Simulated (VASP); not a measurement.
# Al15GaN15 (a cell with a defect) in VASP: single point with LDA

Aim: the single point of Al15GaN15 (a cell with a defect) with LDA.

All numbers are computed with VASP 6.6.1; they aren't measurements. Logs are shortened: lines on timing, memory, paths and dates and some standing lists are left out, and cuts for length are marked.

### 1 The cell of the first run

The cell holds a defect, 31 atoms: a = 6.260 Å, b = 6.260 Å, c = 10.035 Å, α = 90.00°, β = 90.00°, γ = 120.00°.

### 2 Single point, LDA

File INCAR:

```
SYSTEM = Al15GaN15
ALGO = Normal ; EDIFF = 1E-6
ENCUT = 520 ; GGA = CA
GGA_COMPAT = .FALSE. ; ISIF = 2
ISMEAR = -1 ; LASPH = .TRUE.
LCHARG = .FALSE. ; LREAL = Auto
LWAVE = .FALSE. ; NBANDS = 88
NELECT = 130.0 ; NELM = 120
PREC = Accurate ; SIGMA = 0.01
```

File KPOINTS:

```
Automatic mesh
0
Gamma
  1 1 1
  0.25 0.25 0.25
```

File POSCAR:

```
Al15GaN15
1.0
    6.2595139100      0.0000000600      0.0000000000
   -3.1297570100      5.4208980300      0.0000000000
    0.0000000000      0.0000000000     10.0348065900
Al Ga N
15 1 15
Direct
    0.3365816800      0.1642117500      0.2457156900
    0.3543921400      0.1458552500      0.7598988300
    0.1657758100      0.3338457100      1.0049674100
    0.3385125100      0.6745790500      0.2456038600
    0.1630394500      0.8331124800      0.4956437400
    0.3558241900      0.7101505800      0.7588117500
    0.1594119300      0.8303413500      1.0031366800
    0.8259931400      0.1620957800      0.2452880200
    0.6671913700      0.3372954200      0.4957145100
    0.7901858500      0.1444099400      0.7586842600
    0.6699564500      0.3406265600      1.0029906400
    0.8337824000      0.6664251000      0.2496708300
    0.6692079500      0.8307174200      0.4961163200
    0.8336432400      0.6665693000      0.7541031900
    0.6699334900      0.8305115900      1.0029219800
    0.1644147600      0.3358981700      0.4543911300
    0.1676404400      0.3328963000      0.1944229200
    0.3295577800      0.1699757500      0.9390964600
    0.3361159300      0.1644628500      0.4399527800
    0.3399992300      0.6813376600      0.4401089400
    0.1678486500      0.8322512200      0.1891885100
    0.3301856700      0.6648217400      0.9383619500
    0.1648136500      0.8310689900      0.6882031600
    0.8188129600      0.1600323000      0.4401553500
    0.6680966900      0.3326842500      0.1889095500
    0.8348921100      0.1698148500      0.9381749400
    0.6692776200      0.3353174600      0.6882083000
    0.8327295200      0.6674451800      0.4400222200
    0.6690775900      0.8313911600      0.1887170400
    0.8321430600      0.6681052600      0.9390133200
    0.6688057100      0.8309574200      0.6885479400
```

Potentials or basis: VASP PAW LDA potentials, release 64 (Al, Ga_d, N).

On the command line:

```sh
$ cat potpaw_LDA.64/Al/POTCAR potpaw_LDA.64/Ga_d/POTCAR potpaw_LDA.64/N/POTCAR > POTCAR
$ mpirun -np 1 vasp_std > vasp.out
```

OUTCAR:

```text
SYSTEM = Al15GaN15
   EDIFF = 1E-6
   ENCUT = 520
   GGA = CA
   ISIF = 2
   ISMEAR = -1
   LASPH = .TRUE.
   LREAL = Auto
   NELECT = 130.0
   NELM = 120
   PREC = Accurate

 ion  position               nearest neighbor table
   1  0.337  0.164  0.246-  25 1.89  21 1.89  17 1.90  19 1.95  16 2.80  11 3.03   7 3.03   3 3.04
                             8 3.07   4 3.07   9 3.08   5 3.08  12 3.13  12 3.13   4 3.19   8 3.19
   2  0.354  0.146  0.760-  18 1.82  23 1.86  27 1.86   6 2.73  10 2.73  11 2.99   7 2.99  14 3.14
                            14 3.14   9 3.15   5 3.15   3 3.20
   3  0.166  0.334  0.005-  18 1.90  17 1.90  22 1.91  26 1.91   8 3.03   1 3.04   4 3.04  11 3.13
                            15 3.13   7 3.13   7 3.13  15 3.13  11 3.13   2 3.20  10 3.20   6 3.20
   4  0.339  0.675  0.246-  21 1.87  29 1.88  17 1.92  20 1.95  16 2.79  15 3.03   7 3.04   3 3.04
                             8 3.05   1 3.07  13 3.09   5 3.09  12 3.13  12 3.13   1 3.19   8 3.21
   5  0.163  0.833  0.496-  20 1.87  28 1.88  19 1.88  23 1.93  12 3.05  13 3.08   1 3.08   4 3.09
                             9 3.10  14 3.15   6 3.15   2 3.15   9 3.16  13 3.18
   6  0.356  0.710  0.759-  22 1.82  23 1.85  31 1.85  10 2.72   2 2.73  15 2.99   7 3.00  14 3.14
                            14 3.14  13 3.14   5 3.15   3 3.20
   7  0.159  0.830  0.003-  21 1.87  30 1.89  22 1.94  18 1.95   2 2.99   6 3.00   1 3.03   4 3.04
                            12 3.04  14 3.06  15 3.06  11 3.06   3 3.13   3 3.13  11 3.19  15 3.20
   8  0.826  0.162  0.245-  25 1.87  29 1.88  17 1.92  24 1.96  16 2.79  15 3.02  11 3.03   3 3.03
                             4 3.05   1 3.07  13 3.09   9 3.10  12 3.13  12 3.13   1 3.19   4 3.21
   9  0.667  0.337  0.496-  24 1.87  28 1.87  19 1.88  27 1.93  12 3.05  13 3.08   1 3.08   8 3.10
                             5 3.10  14 3.15  10 3.15   2 3.15   5 3.16  13 3.18
  10  0.790  0.144  0.759-  26 1.82  27 1.85  31 1.85   6 2.72   2 2.73  15 2.99  11 3.00  14 3.14
                            14 3.14  13 3.14   9 3.15   3 3.20
  11  0.670  0.341  0.003-  25 1.87  30 1.89  26 1.93  18 1.95   2 2.99  10 3.00   1 3.03   8 3.03
                            12 3.04  14 3.06   7 3.06  15 3.07   3 3.13   3 3.13  15 3.19   7 3.19
  12  0.834  0.666  0.250-  29 1.89  25 1.91  21 1.91  28 1.91   7 3.04  11 3.04   5 3.05   9 3.05
                            15 3.05  13 3.05   4 3.13   8 3.13   1 3.13   1 3.13   8 3.13   4 3.13
  13  0.669  0.831  0.496-  28 1.86  20 1.87  24 1.87  31 1.93  12 3.05   9 3.08   5 3.08   4 3.09
                             8 3.09  14 3.14  10 3.14   6 3.14   5 3.18   9 3.18
  14  0.834  0.667  0.754-  30 1.86  31 1.90  23 1.91  27 1.91  11 3.06   7 3.06  15 3.06  10 3.14
                             6 3.14   2 3.14   2 3.14   6 3.14  10 3.14  13 3.14   9 3.15   5 3.15
  15  0.670  0.831  0.003-  29 1.86  30 1.87  26 1.95  22 1.95   6 2.99  10 2.99   8 3.02   4 3.03
                            12 3.05  14 3.06   7 3.06  11 3.07   3 3.13   3 3.13  11 3.19   7 3.20
  16  0.164  0.336  0.454-  19 1.87  20 1.88  24 1.88   4 2.79   8 2.79   1 2.80
  17  0.168  0.333  0.194-   3 1.90   1 1.90   8 1.92   4 1.92
  18  0.330  0.170  0.939-   2 1.82   3 1.90   7 1.95  11 1.95
  19  0.336  0.164  0.440-  16 1.87   9 1.88   5 1.88   1 1.95
  20  0.340  0.681  0.440-   5 1.87  13 1.87  16 1.88   4 1.95
  21  0.168  0.832  0.189-   7 1.87   4 1.87   1 1.89  12 1.91
  22  0.330  0.665  0.938-   6 1.82   3 1.91   7 1.94  15 1.95
[... 207 lines left out ...]
  Fermi-wavevector in a.u.,A,eV,Ry     =   1.187633  2.244301 19.190645  1.410473
  Thomas-Fermi vector in A             =   2.323780
   LORBIT       =      0    0 simple, 1 ext, 2 COOP (PROOUT), +10 PAW based schemes
   GGA     = CA    functional components
   LHFCALC =     F    Hartree Fock is set to
   AEXX    =    0.0000 exact exchange contribution
   IVDW    =     0    specifies the selected vdW correction
   LEPSILON=     F    determine dielectric tensor
   LRPA    =     F    only Hartree local field effects (RPA)
 non-spin polarized calculation
  energy-cutoff  :      520.00
  volume of cell :      340.50
 maximum number of plane-waves:      9148
 NGX is ok and might be reduce to    48
   NGX = 23   NGY = 23   NGZ = 37

 number of electron     130.0000001 magnetization

 Free energy of the ion-electron system (eV)
  ---------------------------------------------------
  ext. energy  EPLUGINS =         0.00000000
  ---------------------------------------------------
  free energy    TOTEN  =      -269.26958056 eV

  energy without entropy =     -269.26958056  energy(sigma->0) =     -269.26958056

 E-fermi :   5.3471     XC(G=0): -10.9690

 val. band max:        5.0722580973   @ k =  -0.2500   0.5000   0.2500
 cond. band min:       6.6668278378   @ k =  -0.2500   0.5000   0.2500
 fundamental gap:      1.5945697406
 Fermi energy:         5.3471370164

 k-point     1 :       0.2500    0.2500    0.2500
  band No.  band energies     occupation
      1      -9.0646      2.00000
      2      -8.6552      2.00000
      3      -8.5747      2.00000
      4      -8.4278      2.00000
      5      -8.2807      2.00000
      6      -8.1981      2.00000
[... 469 lines left out ...]
     76      12.2108      0.00000
     77      12.3583      0.00000
 [bands above 77 left out]

------------------------ aborting loop because EDIFF is reached ----------------------------------------

  FORCE on cell =-STRESS in cart. coord.  units (eV):
  Direction    XX          YY          ZZ          XY          YZ          ZX
  --------------------------------------------------------------------------------------
  -------------------------------------------------------------------------------------
  Total      -37.2228710    -38.9082649    -35.0740779     -1.4731979     -0.1215145      0.1523665
  in kB     -175.1457464   -183.0760742   -165.0349739     -6.9318766     -0.5717655      0.7169341
  external PRESSURE =    -174.4189315 kB  Pullay stress =       0.0000000 kB

 VOLUME and BASIS-vectors are now :
 -----------------------------------------------------------------------------
  energy-cutoff  :      520.00
  volume of cell :      340.50
      direct lattice vectors                 reciprocal lattice vectors
     6.259513910  0.000000060  0.000000000     0.159756813  0.092235641  0.000000000
    -3.129757010  5.420898030  0.000000000    -0.000000002  0.184471279  0.000000000
     0.000000000  0.000000000 10.034806590     0.000000000  0.000000000  0.099653141

 POSITION                                       TOTAL-FORCE (eV/Angst)
 -----------------------------------------------------------------------------------
      1.59289      0.89018      2.46571         0.120402     -0.097060     -0.012098
      1.76183      0.79067      7.62544         0.245407     -0.142828     -0.056449
     -0.00718      1.80974      0.04985        -0.116963      0.097534      0.039919
      0.00766      3.65682      2.46459         0.063670     -0.101367      0.003766
     -1.58689      4.51622      4.97369        -0.111667      0.057811      0.001409
      0.00469      3.84965      7.61453        -0.026340      0.088662      0.121000
[... 23 lines left out ...]
      3.11780      3.62173      9.42282         0.147472     -0.093210     -0.009210
      1.58570      4.50454      6.90945        -0.088453      0.071528     -0.008134
 -----------------------------------------------------------------------------------
    total drift:                                0.008573     -0.006237     -0.002982

  FREE ENERGIE OF THE ION-ELECTRON SYSTEM (eV)
  ---------------------------------------------------
  free  energy   TOTEN  =      -269.2695805569 eV

  energy  without entropy=     -269.2695805569  energy(sigma->0) =     -269.26958056
```

stdout:

```text
POSCAR found type information on POSCAR AlGaN
 POSCAR found :  3 types and      31 ions
 scaLAPACK will be used
 LDA part: xc-table for (Slater(with rela. corr.)+CA(PZ))
 , standard interpolation
 POSCAR, INCAR and KPOINTS ok, starting setup
 FFT: planning ... GRIDC
 FFT: planning ... GRID_SOFT
 FFT: planning ... GRID
 WAVECAR not read
 entering main loop
 the old and the new charge density differ
 old charge density:   133.00000 new  130.00000
    0.327E+01
```

Wall time 7.1 min (1 thread of Intel Xeon 8481C, shared host); peak memory 0.41 GiB.

What came out:

* Free energy: -269.2696 eV
* Largest force: 0.394 eV/Å

Forces in eV/Å, atoms in the order of the input:
```
Al   0.120 -0.097 -0.012
Al   0.245 -0.143 -0.056
Al  -0.117  0.098  0.040
Al   0.064 -0.101  0.004
Al  -0.112  0.058  0.001
Al  -0.026  0.089  0.121
Al  -0.078  0.011  0.041
Al   0.115 -0.015  0.060
Al  -0.083  0.057 -0.003
Al  -0.088 -0.051  0.096
Al  -0.100  0.079  0.028
Al   0.165 -0.077  0.010
Al  -0.114  0.080  0.013
Al   0.100 -0.058 -0.007
Al  -0.100  0.024  0.005
Ga  -0.078  0.023 -0.263
N   -0.171  0.094  0.025
N    0.186 -0.077 -0.107
N    0.079 -0.059  0.070
N    0.017 -0.374 -0.073
N   -0.198  0.118 -0.027
N    0.143 -0.038 -0.002
N   -0.071  0.196  0.065
N    0.333  0.192 -0.089
N   -0.175  0.103 -0.001
N    0.133 -0.104  0.023
N   -0.221 -0.025  0.074
N    0.169 -0.094 -0.011
N   -0.197  0.116 -0.008
N    0.147 -0.093 -0.009
N   -0.088  0.072 -0.008
```

Caveat: the k points lie up to 0.58 Å⁻¹ apart; the cell carries a net charge on a neutralising background, which shifts energy and pressure; the cell is charged against a uniform background, so pressure and absolute levels hang on convention.
